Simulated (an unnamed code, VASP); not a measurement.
## Ru7Rh5Au4: VASP beside the unnamed code

```xyz
16
Lattice="-3.8859 3.9116 -3.9071 3.8909 3.8910 3.8815 3.9115 -3.8860 -3.9071" Properties=species:S:1:pos:R:3 pbc="T T T"
Ru    3.8156    0.0147    0.0950
Ru    1.9629    5.8455   -0.0358
Ru    0.0567    2.0701   -2.0349
Ru    1.8473    3.8606   -1.9179
Ru    3.9105    1.8321    1.9092
Ru   -1.8262    3.8926   -1.9547
Ru   -0.0090    3.9875   -0.1407
Rh   -0.0157    0.0421   -3.9171
Rh    1.9630    1.9007   -3.8684
Rh    1.9609    0.0430   -1.9470
Rh    3.8742    1.9564   -2.0057
Rh    2.0166    1.9544   -0.0845
Au    1.9294   -1.9032   -3.9170
Au    0.0281    1.9725   -5.8537
Au    0.0259   -0.0252   -0.0101
Au    1.9448    3.8895    1.9008
```

Alike in both runs: functional PBE; k mesh 3 × 3 × 3; occupations gaussian, width 0.1 eV; no spin polarisation.

The unnamed code relaxed the structure, and its values are those at the end. VASP's run is a single point on that final structure, the one shown.

|  | VASP | unnamed code |
| --- | --- | --- |
| version | VASP 6.6.1 | unnamed code |
| potentials or method | VASP PAW PBE potentials, release 64 (Ru_pv, Rh_pv, Au) | scalar-relativistic, plane waves, PAW |
| plane-wave cutoff (eV) | 520 | 420 |
| valence electrons in the cell | 217 | 273 |

The unnamed code gave:

```
gap on the k mesh at the Fermi level (eV) : none
pressure (GPa)                            : 0.0
rms of the force components (eV/Å)        : 0.003
```

Task: Estimate VASP's values.

Result: gap on the k mesh at the Fermi level (eV): none; pressure (GPa): -0.1; rms of the force components (eV/Å): 0.007.

A gap of «none» marks a metal or a gap that the smearing closes. VASP's potentials hold 217 valence electrons a cell and the unnamed code's 273, so a difference there can come from the potentials and not from the codes.

The k mesh is coarse, so the values compare programs but aren't converged. Neither program's run includes spin-orbit coupling.

Time and hardware:

|  | VASP | unnamed code |
| --- | --- | --- |
| wall time | not given | 105 s |
| run on | 1 core | 4 threads |
| processor | Intel Xeon Platinum 8259CL (Skylake/Cascade Lake) | Arm Neoverse V2 |
| launch command | `mpirun -np 1 vasp_std > vasp.out` | `dft run input.yaml --threads 4 --pin off --max-ram 9216MiB --backend cpu --events-out ev --progress --plain --runs-dir out` |

Each time is that of a single run on a host shared with other jobs, which can slow it. The unnamed code's time covers its whole relaxation, of 6 steps. The unnamed code was a development build.
